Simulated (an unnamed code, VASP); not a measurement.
Two plane-wave programs on TaF3

The input INCAR:

```
SYSTEM = TaF3
  PREC = Accurate
  ENCUT = 600
  EDIFF = 1E-6
  ISMEAR = -1
  SIGMA = 0.1
  LREAL = .FALSE.
  LASPH = .TRUE.
  NELM = 120
  ALGO = Normal
  ISIF = 2
  LWAVE = .FALSE.
  LCHARG = .FALSE.
  GGA = PE
  NBANDS = 24
  GGA_COMPAT = .FALSE.
```

The input KPOINTS:

```
regular mesh
0
G
  3 3 3
  0 0 0
```

Contents of POSCAR:

```
TaF3
1.0
    3.9012000000      0.0000000000      0.0000000000
    0.0000000000      3.9012000000      0.0000000000
    0.0000000000      0.0000000000      3.9012000000
Ta F
1 3
Direct
   -0.0029353380      0.0000239182      0.0014008890
    0.5155679502      0.0021669094      0.0026617591
   -0.0115800488      0.4908919812     -0.0165238320
    0.0239682332      0.0067136491      0.5005196005
```

Input for the unnamed code:

```yaml
crystal:
  lattice:
    - [3.9012, 0.0, 0.0]
    - [0.0, 3.9012, 0.0]
    - [0.0, 0.0, 3.9012]
  atoms:
    - { symbol: Ta, position: [-0.0029353379791933203, 2.391823229621288e-05, 0.0014008889570366863] }
    - { symbol: F, position: [0.5155679502086199, 0.0021669094027481992, 0.002661759094271459] }
    - { symbol: F, position: [-0.011580048802310925, 0.4908919812368612, -0.01652383198875256] }
    - { symbol: F, position: [0.02396823320298424, 0.006713649110280438, 0.500519600519447] }
kpoints:
  mp_grid:
    grid: [3, 3, 3]
hamiltonian:
  xc: pbe
scf:
  occupations:
    method: fermi_dirac
output:
  forces: true
```

Alike in both runs: task single point; functional PBE; k mesh 3 × 3 × 3; no spin polarisation.

```csv
,VASP,unnamed code
version,VASP 6.6.1,unnamed code
potentials or method,"VASP PAW PBE potentials, release 64 (Ta_pv, F)","plane waves, PAW"
plane-wave cutoff (eV),600,420
occupations,"fermi-dirac, width 0.1 eV",fermi-dirac
valence electrons in the cell,32,34
```

```tsv
	VASP	unnamed code	unnamed code less VASP
rms of the force components (eV/Å)	1.238	1.184	-0.0532
```

Atom by atom the forces differ by 0.054 eV/Å (rms over components). VASP's potentials hold 32 valence electrons a cell and the unnamed code's 34, so a difference there can come from the potentials and not from the codes.

The k mesh is coarse, so the values compare programs but aren't converged. Neither program's run includes spin-orbit coupling.
